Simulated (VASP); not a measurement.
## TiCo: single point with RPBE+D3(BJ)

Crystal: TiCo.

```
Co Ti
1.0
     2.80411    0.00000    0.00000
     0.00000    2.80411    0.00000
     0.00000    0.00000    2.80411
Co Ti
1 1
Direct
  0.50000 0.50000 0.50000
  0.00000 0.00000 0.00000
```

- Program: VASP 6.6.1
- Task: single point
- Functional: RPBE
- Dispersion: D3(BJ)
- Potentials or basis: VASP PAW PBE potentials, release 64 (Co, Ti_sv)
- Cutoff: 520 eV
- k mesh: 9 × 9 × 9
- Occupations: fermi-dirac, width 0.05 eV
- Spin: collinear spin, ferromagnetic start
- Starting moments: [2.0, 1.0] μB

The pressure is -1.1 GPa. The net moment is 0.50 μB per cell, the site moments are Co +0.49; Ti +0.02 μB and the valence electrons inside the program's atomic spheres are Co 8.66; Ti 10.60. The dispersion energy per atom is -3.624 eV.

Levels at points of the mesh, in eV from the Fermi level:
Spin up:
```
           k point  band 6  band 7  band 8  band 9  band 10  band 11  band 12  band 13  band 14  band 15
(0.00, 0.00, 0.00)   -5.12   -5.12   -2.10   -2.10    -2.10     0.72     0.72     3.34     3.34     3.34
```
Spin down:
| k point | band 6 | band 7 | band 8 | band 9 | band 10 | band 11 | band 12 | band 13 | band 14 | band 15 |
| --- | --- | --- | --- | --- | --- | --- | --- | --- | --- | --- |
| (0.00, 0.00, 0.00) | -4.78 | -4.78 | -1.81 | -1.81 | -1.81 | 1.06 | 1.06 | 3.43 | 3.43 | 3.43 |

Wall time 16 s on 1 thread of Intel(R) Xeon(R) 6975P-C (Granite Rapids), with other jobs on the host, peak memory 0.17 GiB.

Caveat: the dispersion term is far too large for a dense solid, which distorts pressure and volume; the PAW data sets were made with another functional, which shifts forces and pressure a little.
